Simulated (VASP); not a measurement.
Crystal: CmAs.

```
Cm As
1.0
    -2.90076   -0.00644    2.93431
     2.91089   -0.01963    2.94443
    -0.01319    6.00281   -0.02606
Cm As
2 2
Direct
  0.02721 0.01551 0.50840
  0.52231 0.56184 0.02687
  0.01045 0.91121 0.00039
  0.54806 0.37249 0.48294
```

Base run:

```yaml
Program: VASP 6.6.1
Functional: PBE
Potentials_or_basis: VASP PAW PBE potentials, release 64 (Cm, As)
Cutoff: 520 eV
k_mesh: 4 × 4 × 3, shifted
Occupations: fermi-dirac, width 0.1 eV
Spin: collinear spin
Starting_moments: "[6.98, 7.02, -0.04, -0.05] μB"
```

Its results: band gap on the k mesh 0.83 eV (least direct gap 0.84 eV); pressure 12.6 GPa; net moment 14.00 μB per cell; site moments Cm +6.72, +6.73; As -0.06 μB; largest force 4.210 eV/Å.

**Question.** The run is repeated on the same cell with these changes: moments at the start from [6.98, 7.02, -0.04, -0.05] to [7.0, -7.0, 0.0, 0.0]. What comes out?

**Answer.** Band gap on the k mesh 0.75 eV (least direct gap 1.04 eV); pressure 12.1 GPa; net moment 0.00 μB per cell; site moments Cm +6.67, -6.68; As +0.04, -0.04 μB; largest force 4.214 eV/Å.

Caveats: the magnetic or orbital state may not be the lowest; spin-orbit coupling is left out, which moves the levels of the heavy elements; a shifted mesh leaves out Γ, where band edges can lie; forces of over 1 eV/Å act on the atoms, so gaps and moduli don't describe the material at rest; the stress differs along the axes, from -1 to 22 GPa (at least some runs); the stress differs along the axes, from -1 to 21 GPa (at least some runs).

A k mesh can miss the band edges.

Of two timed runs behind this (PBE single point; inputs of 4 atoms), the shorter took 5.2 min of wall time and the longer 8.4 min, on one MPI rank of Intel Xeon Platinum 8259CL (Skylake/Cascade Lake). Launch command: `mpirun -np 1 vasp_std > vasp.out`. The hosts were shared, so the times are rough.
